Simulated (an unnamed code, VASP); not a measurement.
Mg3SnN2 in VASP and in the unnamed code

```
Mg Sn N
1.0
    -3.07147    3.07147    3.87664
     3.07147   -3.07147    3.87664
     3.07147    3.07147   -3.87664
Mg Sn N
3 1 2
Cartesian
  0.0000 3.0715 0.0000
  3.0715 0.0000 0.0000
  0.0000 0.0000 3.8766
  0.0000 0.0000 0.0000
  0.0000 0.0000 5.7898
  0.0000 0.0000 1.9635
```

Alike in both runs: functional PBE; k mesh 10 × 10 × 10; occupations gaussian, width 0.1 eV; no spin polarisation.

The unnamed code relaxed the structure, and its values are those at the end. VASP's run is a single point on that final structure, the one shown.

```csv
,VASP,unnamed code
version,VASP 6.6.1,unnamed code
potentials or method,"VASP PAW PBE potentials, release 64 (Mg, Sn_d, N)","scalar-relativistic, plane waves, PAW"
plane-wave cutoff (eV),520,420
valence electrons in the cell,30,54
```

|  | VASP | unnamed code | unnamed code less VASP |
| --- | --- | --- | --- |
| gap on the k mesh at the Fermi level (eV) | none | none | - |
| pressure (GPa) | -0.1 | 0.0 | +0.08 |

A gap of «none» marks a metal or a gap that the smearing closes. VASP's potentials hold 30 valence electrons a cell and the unnamed code's 54, so a difference there can come from the potentials and not from the codes.

Cost of the runs:

|  | VASP | unnamed code |
| --- | --- | --- |
| wall time | not given | 86 s |
| run on | 1 core | 1 thread |
| processor | Intel Xeon Platinum 8259CL (Skylake/Cascade Lake) | Intel Xeon Platinum 8259CL (Skylake/Cascade Lake) |
| launch command | `mpirun -np 1 vasp_std > vasp.out` | `dft run input.yaml --threads 1 --pin off --max-ram 2560MiB --backend cpu --events-out ev --progress --plain --runs-dir out` |

Each time is that of a single run on a shared host, so it is rough. The unnamed code's time covers its whole relaxation, of 3 steps. The unnamed code was a development build.
